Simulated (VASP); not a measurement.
# Sn32O63 (a cell with a defect) in VASP: a series of runs

The runs below take Sn32O63 (a cell with a defect) through single point, with PBE.

All numbers are computed with VASP 6.6.1; they aren't measurements. Logs are shortened: lines on timing, memory, paths and dates and some standing lists are left out, and cuts for length are marked.

### Step 1. The cell of the first run

The cell holds a defect, 95 atoms: a = 11.625 Å, b = 11.625 Å, c = 13.653 Å, α = 54.04°, β = 54.04°, γ = 71.92°.

### Step 2. Single point, PBE

Contents of INCAR:

```
  PREC = Accurate
  ENCUT = 520
  EDIFF = 1E-6
  ISMEAR = -1
  SIGMA = 0.01
  LREAL = Auto
  LASPH = T
  NELM = 120
  ALGO = Normal
  ISIF = 2
  LWAVE = F
  LCHARG = T
  GGA = PE
  LELF = T
  LVHAR = T
  NBANDS = 466
  GGA_COMPAT = F
```

Contents of KPOINTS:

```
Automatic mesh
0
Gamma
  1 1 1
```

Contents of POSCAR:

```
Sn32O63
1.0
    0.0000000000      9.6543414900      6.4764427900
    9.6543414900      0.0000000000      6.4764427900
    9.6543414900      9.6543414900      0.0000000000
Sn O
32 63
Direct
    0.1248300148      0.1243186386      0.1264644938
    0.3587353615      0.3582523663      0.3927203445
   -0.0001275982      0.0003473176      0.0025573859
    0.2490736351      0.2490828537      0.2504037249
    0.1199774391      0.1202499590      0.6307313490
    0.3735678888      0.3738218678      0.8749016223
   -0.0001499269      0.0003636244      0.4989966898
    0.2490804768      0.2490659756      0.7524495612
    0.1243560146      0.6260769248      0.1266944586
    0.3744463791      0.8755155618      0.3744988501
    0.0025660748      0.4998066173     -0.0007541439
    0.2522635537      0.7478992224      0.2507229011
    0.1247011408      0.6257412174      0.6242340411
    0.3741183534      0.8758559400      0.8769002700
   -0.0029215481      0.5007730855      0.5014762144
    0.2503775342      0.7498275490      0.7504663876
    0.6258495185      0.1246898065      0.1266328759
    0.8751095789      0.3747113896      0.3745159924
    0.4994188139      0.0030860495     -0.0008464354
    0.7494328732      0.2507833273      0.2506263240
    0.6254780910      0.1251072469      0.6241126773
    0.8755242532      0.3743495221      0.8769450393
    0.5003850972     -0.0023587725      0.5014175643
    0.7497489766      0.2504334091      0.7504630281
    0.6420342785      0.6415067438      0.1094497049
    0.8758439577      0.8753573372      0.3754386920
    0.4998527760      0.5003961585     -0.0118813276
    0.7511683225      0.7511517497      0.2503611976
    0.6263948432      0.6266584552      0.6220677280
    0.8800245538      0.8802893052      0.8706767258
    0.4997136509      0.5005323499      0.5047260626
    0.7511539960      0.7511599000      0.7483223811
    0.0280224868      0.2219528550      0.3746033167
    0.2824166060      0.4728097055      0.1321922002
    0.2214621521      0.0280544503      0.3746368161
    0.4727665844      0.2830334989      0.1322595591
   -0.0003457893      0.0004906219      0.1545721549
    0.2433781153      0.2427594299      0.4089664290
   -0.0003562934      0.0004898544      0.3472025287
    0.2516432649      0.2513013462      0.0961075375
    0.0279549657      0.2217177409      0.8769773914
    0.2809452981      0.4720930840      0.6157820457
    0.2212509007      0.0279670809      0.8773995885
    0.4720313112      0.2817406526      0.6149434981
    0.0000298276      0.0002945789      0.6521771621
    0.2503544233      0.2499598858      0.9030386912
    0.0000259722      0.0002891699      0.8491246413
    0.2429961024      0.2425142467      0.6063483100
    0.0289985432      0.7219264873      0.3755312741
    0.2781953102      0.9712092260      0.1262927643
    0.2186719555      0.5233213201      0.3767762173
    0.4767655394      0.7815891260      0.1186438944
    0.0035186350      0.4991742947      0.1526030437
    0.2519198118      0.7482960799      0.4026194964
   -0.0042661134      0.5015670400      0.3481941797
    0.2516143553      0.7486009188      0.0984391418
    0.0293818946      0.7224547475      0.8748274717
    0.2777194678      0.9708046468      0.6264856517
    0.2236375065      0.5279666006      0.8747512351
    0.4722290025      0.7765613076      0.6261489667
   -0.0040747695      0.5015646887      0.6553326525
    0.2531861441      0.7469848154      0.9047050504
    0.0035434052      0.4991946109      0.8456459474
    0.2526149584      0.7475617142      0.5963915749
    0.5245025742      0.2202017575      0.3756997865
    0.7801555564      0.4756186801      0.1201953385
    0.7216772500      0.0283102289      0.3759569088
    0.9719478161      0.2784231457      0.1257701392
    0.4986327347      0.0042808408      0.1526547722
    0.7489051696      0.2513153542      0.4025820666
    0.5009813263     -0.0032931501      0.3482030545
    0.7491983634      0.2510190723      0.0984224721
    0.5279070814      0.2240490707      0.8745795629
    0.7761106826      0.4722730772      0.6263572138
    0.7222801548      0.0295259150      0.8748469010
    0.9706452624      0.2779120494      0.6264734034
    0.5010227864     -0.0032938472      0.6550520232
    0.7467161740      0.2534566384      0.9047068688
    0.4986113098      0.0044877070      0.8452656406
    0.7472965974      0.2528810016      0.5963657345
    0.5281464440      0.7193317260      0.3685581120
    0.7784739606      0.9722533086      0.1264510422
    0.7185336382      0.5282072444      0.3684633373
    0.9722412461      0.7789404392      0.1264218798
    0.4966656619      0.5035165693      0.2980016914
    0.7502679942      0.7498829861      0.4031265705
    0.7577951849      0.7572981029      0.0915395945
    0.5274410008      0.7178602026      0.8871322266
    0.7782334075      0.9721915353      0.6243942097
    0.7172452417      0.5274854324      0.8877521593
    0.9721600633      0.7787237733      0.6239646456
    0.4999256335      0.5002854716      0.6536719487
    0.7575268978      0.7568995116      0.8948336508
    0.4999327545      0.5002866885      0.8427233980
    0.7489199072      0.7485916611      0.5988110606
```

Potentials or basis: VASP PAW PBE potentials, release 64 (Sn_d, O).

The run is started by

```bash
$ cat potpaw_PBE.64/Sn_d/POTCAR potpaw_PBE.64/O/POTCAR > POTCAR
$ mpirun -np 1 vasp_gam > vasp.out
```

OUTCAR:

```text
PREC = Accurate
   ENCUT = 520
   EDIFF = 1E-6
   ISMEAR = -1
   LREAL = Auto
   LASPH = T
   NELM = 120
   ISIF = 2
   GGA = PE

 ion  position               nearest neighbor table
   1  0.125  0.124  0.126-  39 2.08  37 2.08  50 2.09  68 2.10  46 2.10  40 2.11  26 3.22   6 3.23
                             7 3.75   3 3.75   4 3.76
   2  0.359  0.358  0.393-  85 1.94  48 2.01  38 2.02  65 2.08  51 2.09   5 3.09  25 3.67   8 3.70
                            23 3.71   4 3.72  15 3.72
   3  1.000  0.000  0.003-  37 2.07  43 2.09  41 2.09  84 2.09  82 2.09  47 2.09  28 3.22   8 3.22
                             1 3.75  26 3.76
   4  0.249  0.249  0.250-  40 2.07  33 2.08  35 2.08  38 2.08  34 2.12  36 2.12   7 3.22  27 3.26
                             2 3.72   1 3.76
   5  0.120  0.120  0.631-  47 2.05  45 2.05  48 2.08  38 2.09  76 2.10  58 2.10   2 3.09  30 3.11
                            24 3.75  16 3.76
   6  0.374  0.374  0.875-  46 2.06  59 2.08  73 2.08  40 2.08  94 2.08  92 2.09   1 3.23  29 3.27
                            27 3.66  31 3.71   8 3.74  19 3.74  11 3.75
   7  1.000  0.000  0.499-  39 2.07  35 2.09  33 2.09  91 2.09  89 2.09  45 2.09  32 3.22   4 3.22
                             1 3.75  26 3.75
   8  0.249  0.249  0.752-  46 2.07  48 2.08  41 2.08  43 2.08  42 2.11  44 2.11   3 3.22  31 3.25
                             2 3.70   6 3.74
   9  0.124  0.626  0.127-  84 2.08  56 2.09  53 2.09  55 2.09  62 2.09  34 2.13  14 3.24  18 3.24
[... 27 lines left out ...]
  23  0.500  0.998  0.501-  60 2.08  67 2.09  71 2.09  65 2.09  77 2.10  58 2.10  16 3.22  20 3.25
                             2 3.71  29 3.75
  24  0.750  0.250  0.750-  76 2.08  75 2.08  74 2.09  73 2.09  80 2.10  78 2.11  15 3.22  19 3.22
                            30 3.75   5 3.75
  25  0.642  0.642  0.109-  85 1.94  87 2.01  93 2.02  66 2.08  52 2.09  30 3.09   2 3.67  28 3.70
                            11 3.71  32 3.72  19 3.72
  26  0.876  0.875  0.375-  39 2.08  37 2.08  49 2.09  67 2.10  86 2.10  95 2.11   1 3.22  29 3.23
                             7 3.75   3 3.76  32 3.76
  27  0.500  0.500  0.988-  94 1.99  36 2.07  90 2.07  34 2.07  88 2.07  32 3.26   4 3.26  29 3.66
                             6 3.66
  28  0.751  0.751  0.250-  86 2.07  87 2.08  82 2.08  84 2.08  81 2.11  83 2.11   3 3.22  31 3.25
                            25 3.70  29 3.74
  29  0.626  0.627  0.622-  86 2.06  60 2.08  74 2.08  95 2.08  94 2.08  92 2.09  26 3.23   6 3.27
                            27 3.66  31 3.71  28 3.74  15 3.74  23 3.75
  30  0.880  0.880  0.871-  47 2.05  45 2.06  87 2.08  93 2.09  75 2.10  57 2.10  25 3.09   5 3.11
                            24 3.75  16 3.76
  31  0.500  0.501  0.505-  92 2.03  42 2.07  44 2.07  81 2.07  83 2.07  85 2.82  28 3.25   8 3.25
                            29 3.71   6 3.71
  32  0.751  0.751  0.748-  95 2.07  89 2.08  91 2.08  93 2.08  88 2.12  90 2.12   7 3.22  27 3.26
                            25 3.72  26 3.76
  33  0.028  0.222  0.375-   4 2.08  18 2.09   7 2.09
  34  0.282  0.473  0.132-  27 2.07   4 2.12   9 2.13
  35  0.221  0.028  0.375-   4 2.08  10 2.09   7 2.09
  36  0.473  0.283  0.132-  27 2.07   4 2.12  17 2.13
  37  1.000  0.000  0.155-   3 2.07  26 2.08   1 2.08
  38  0.243  0.243  0.409-   2 2.02   4 2.08   5 2.09
[... 55 lines left out ...]
  94  0.500  0.500  0.843-  27 1.99   6 2.08  29 2.08
  95  0.749  0.749  0.599-  32 2.07  29 2.08  26 2.11
[... 316 lines left out ...]
     AMIX     =   0.40;   BMIX     =  1.00
     AMIX_MAG =   1.60;   BMIX_MAG =  1.00
  volume/ion in A,a.u.               =      12.71        85.76
  Fermi-wavevector in a.u.,A,eV,Ry     =   1.442550  2.726024 28.313054  2.080951
  Thomas-Fermi vector in A             =   2.561058
   LORBIT       =      0    0 simple, 1 ext, 2 COOP (PROOUT), +10 PAW based schemes
   GGA     = PE    functional components
   LHFCALC =     F    Hartree Fock is set to
   AEXX    =    0.0000 exact exchange contribution
   IVDW    =     0    specifies the selected vdW correction
   LEPSILON=     F    determine dielectric tensor
   LRPA    =     F    only Hartree local field effects (RPA)
 non-spin polarized calculation
  energy-cutoff  :      520.00
  volume of cell :     1207.29
 maximum number of plane-waves:     16259
 NGX is ok and might be reduce to    90
   NGX = 43   NGY = 43   NGZ = 51

 number of electron     825.9999995 magnetization

 Free energy of the ion-electron system (eV)
  ---------------------------------------------------
  ext. energy  EPLUGINS =         0.00000000
  ---------------------------------------------------
  free energy    TOTEN  =      -588.31683471 eV

  energy without entropy =     -588.31683471  energy(sigma->0) =     -588.31683471

 E-fermi :   6.3022     XC(G=0): -10.9300

 val. band max:        6.0238065683   @ k =   0.0000   0.0000   0.0000
 cond. band min:       8.2912574754   @ k =   0.0000   0.0000   0.0000
 fundamental gap:      2.2674509071
 Fermi energy:         6.3022387193

 k-point     1 :       0.0000    0.0000    0.0000
  band No.  band energies     occupation
      1     -15.7087      2.00000
      2     -15.6370      2.00000
      3     -15.5312      2.00000
      4     -15.5289      2.00000
      5     -15.4826      2.00000
      6     -15.4662      2.00000
[... 417 lines left out ...]
    424       9.5281      0.00000
    425       9.5716      0.00000
 [bands above 425 left out]

------------------------ aborting loop because EDIFF is reached ----------------------------------------

  FORCE on cell =-STRESS in cart. coord.  units (eV):
  Direction    XX          YY          ZZ          XY          YZ          ZX
  --------------------------------------------------------------------------------------
  -------------------------------------------------------------------------------------
  Total       19.9340683     19.9131945     36.1565243      5.6513884      0.0593149      0.0515379
  in kB       26.4542030     26.4265017     47.9827811      7.4998727      0.0787159      0.0683952
  external PRESSURE =      33.6211619 kB  Pullay stress =       0.0000000 kB

 VOLUME and BASIS-vectors are now :
 -----------------------------------------------------------------------------
  energy-cutoff  :      520.00
  volume of cell :     1207.29
      direct lattice vectors                 reciprocal lattice vectors
     0.000000000  9.654341490  6.476442790    -0.051790171  0.051790171  0.077202875
     9.654341490  0.000000000  6.476442790     0.051790171 -0.051790171  0.077202875
     9.654341490  9.654341490  0.000000000     0.051790171  0.051790171 -0.077202875

 POSITION                                       TOTAL-FORCE (eV/Angst)
 -----------------------------------------------------------------------------------
      2.42115      2.42608      1.61360         0.008513     -0.002509     -0.018747
      7.25015      7.25481      4.64353         0.002446     -0.035969      0.100822
      0.02804      9.67780      6.47787         0.004112     -0.007891      0.003226
      4.82221      4.82212      3.22628        -0.008441     -0.007964      0.027170
      7.25023      7.24760      1.55582         0.002467      0.012347      0.063405
     12.05560     12.05315      4.84043        -0.046303     -0.045636      0.016254
[... 87 lines left out ...]
     12.96588     12.96246      6.47786        -0.044046     -0.043266      0.000891
     13.00829     13.01145      9.69855         0.003105     -0.000827     -0.028865
 -----------------------------------------------------------------------------------
    total drift:                                0.062284      0.017479      0.002139

  FREE ENERGIE OF THE ION-ELECTRON SYSTEM (eV)
  ---------------------------------------------------
  free  energy   TOTEN  =      -588.3168347072 eV

  energy  without entropy=     -588.3168347072  energy(sigma->0) =     -588.31683471
```

Wall time 37 min (1 thread of AMD EPYC 7R43 (Zen 3), shared host); peak memory 1.6 GiB.

What came out:

```yaml
Free_energy: -588.3168 eV
Pressure: 3.4 GPa
Largest_force: 1.231 eV/Å
Band_gap_on_the_k_mesh: 2.27 eV
```

Forces on the atoms (eV/Å):
```
Sn   0.009 -0.003 -0.019
Sn   0.002 -0.036  0.101
Sn   0.004 -0.008  0.003
Sn  -0.008 -0.008  0.027
Sn   0.002  0.012  0.063
Sn  -0.046 -0.046  0.016
Sn   0.005  0.007 -0.002
Sn  -0.005 -0.008  0.027
Sn  -0.023 -0.019  0.000
Sn   0.002  0.019 -0.002
Sn  -0.009 -0.004  0.001
Sn   0.034 -0.032  0.000
Sn   0.007  0.022 -0.002
Sn  -0.015 -0.022  0.001
Sn   0.001 -0.014 -0.016
Sn   0.007 -0.017  0.000
Sn  -0.020 -0.020 -0.004
Sn   0.014 -0.001  0.006
Sn   0.006 -0.020  0.019
Sn  -0.010  0.010  0.000
Sn   0.019  0.001 -0.005
Sn  -0.019 -0.011  0.004
Sn   0.001 -0.014  0.004
Sn  -0.012  0.003  0.003
Sn   0.013 -0.030 -0.124
Sn   0.006 -0.001  0.024
Sn  -0.026 -0.035 -0.004
Sn  -0.012 -0.014 -0.025
Sn  -0.040 -0.042 -0.015
Sn  -0.001  0.013 -0.052
Sn  -0.142 -0.159  0.000
Sn  -0.004 -0.004 -0.023
O    0.018 -0.007 -0.001
O    0.028 -0.011 -0.006
O   -0.008  0.019  0.002
O   -0.016  0.029 -0.008
O   -0.014 -0.003 -0.001
O    0.006 -0.002  0.038
O    0.002  0.014  0.002
O    0.002 -0.001  0.026
O   -0.001 -0.023 -0.003
O    0.031 -0.024 -0.040
O   -0.026  0.000  0.002
O   -0.029  0.036 -0.041
O   -0.026 -0.024 -0.006
O   -0.007 -0.013 -0.016
O    0.019  0.021 -0.010
O   -0.004 -0.010  0.014
O    0.011 -0.015 -0.014
O    0.006 -0.006  0.016
O   -0.082 -0.034  0.085
O   -0.103 -0.016 -0.084
O   -0.017 -0.019 -0.004
O   -0.018 -0.039  0.000
O    0.002  0.015  0.004
O    0.031 -0.002  0.002
O   -0.006 -0.008  0.004
O   -0.006 -0.002  0.002
O   -0.016  0.002  0.000
O   -0.016 -0.001  0.000
O   -0.033 -0.021  0.003
O   -0.015  0.004  0.003
O    0.007 -0.001 -0.001
O    0.001 -0.007  0.002
O   -0.046 -0.056  0.052
O   -0.027 -0.077 -0.056
O   -0.016  0.012 -0.021
O   -0.004  0.002  0.026
O   -0.033 -0.026 -0.004
O   -0.036 -0.028 -0.001
O    0.005 -0.003 -0.001
O    0.000  0.027  0.002
O   -0.003 -0.010 -0.004
O   -0.007 -0.011  0.004
O   -0.002 -0.012 -0.005
O    0.002 -0.011  0.008
O   -0.012 -0.019  0.002
O    0.001 -0.016  0.003
O    0.005  0.021 -0.004
O   -0.008  0.003  0.003
O    0.028 -0.022  0.033
O   -0.007 -0.019  0.007
O   -0.026  0.032  0.034
O   -0.022 -0.006  0.003
O    0.810  0.926  0.023
O   -0.008 -0.014  0.011
O   -0.001 -0.007 -0.027
O    0.025 -0.009  0.001
O    0.018 -0.006  0.004
O   -0.013  0.028  0.005
O   -0.007  0.021  0.000
O   -0.045 -0.046  0.000
O    0.006 -0.001 -0.048
O   -0.044 -0.043  0.001
O    0.003 -0.001 -0.029
```

Stress tensor (GPa, compression positive):
```
2.65 0.75 0.01
0.75 2.64 0.01
0.01 0.01 4.80
```

Levels at points of the mesh, in eV from the valence-band top:
```csv
k point,band 410,band 411,band 412,band 413,band 414,band 415,band 416,band 417
"(0.00, 0.00, 0.00)",-0.97,-0.95,-0.54,0.00,2.27,2.71,3.02,3.17
```

Caveat: the k points lie up to 0.67 Å⁻¹ apart; spin-orbit coupling is left out, which moves the levels of the heavy elements.

(Part 1 of 2 ends here.)
